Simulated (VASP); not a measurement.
Wanted: the native input for a VASP 6.6.1 run.

- Task: single point
- Functional: PBE
- Potentials or basis: VASP PAW PBE potentials, release 64 (Sb, Al, K_sv)
- Cutoff: 500 eV
- k mesh: 5 × 5 × 5
- Occupations: fermi-dirac, width 0.1 eV
- Spin: no spin polarisation
- Dipole correction: no
- Further INCAR settings: ALGO = Normal; EDIFF = 1e-06; NBANDS = 36

The structure of K2AlSb lies in POSCAR:

```
K2AlSb
1.0
    5.3902189264      4.5061148463      0.0000000000
    5.3902189264     -4.5061148463      0.0000000000
    0.0000000000      0.0000000000     -5.7208034770
Sb Al K
2 2 4
Direct
    0.2215458581      0.7784541419      0.7500000000
    0.7784541419      0.2215458581      0.2500000000
    0.5000000000      0.5000000000      0.0000000000
    0.5000000000      0.5000000000      0.5000000000
    0.6762225334      0.9703112835      0.7500000000
    0.3237774666      0.0296887165      0.2500000000
    0.9703112835      0.6762225334      0.2500000000
    0.0296887165      0.3237774666      0.7500000000
```

These files were run (other wordings do the same):

INCAR

```
PREC = Accurate
ENCUT = 500
EDIFF = 1E-6
ISMEAR = -1
SIGMA = 0.1
LREAL = False
LASPH = True
NELM = 120
ALGO = Normal
ISIF = 2
LWAVE = False
LCHARG = False
GGA = PE
NBANDS = 36
GGA_COMPAT = False
```

KPOINTS

```
Automatic mesh
0
Gamma
  5 5 5
```

Potentials or basis: VASP PAW PBE potentials, release 64 (Sb, Al, K_sv).

The run is started by

```bash
$ cat potpaw_PBE.64/Sb/POTCAR potpaw_PBE.64/Al/POTCAR potpaw_PBE.64/K_sv/POTCAR > POTCAR
$ mpirun -np 1 vasp_std > vasp.out
```

Results of the run:

| Property | Result |
| --- | --- |
| Pressure | 0.0 GPa |
| Largest force | 0.012 eV/Å |
| Band gap on the k mesh | zero (bands 26 and 27 overlap by 0.93 eV) |

Caveat: spin-orbit coupling is left out, which moves the levels of the heavy elements.

Wall time 4.6 min on 1 thread of AMD EPYC 7R43 64-Core Processor (Zen 3), with other jobs on the host, peak memory 0.44 GiB.
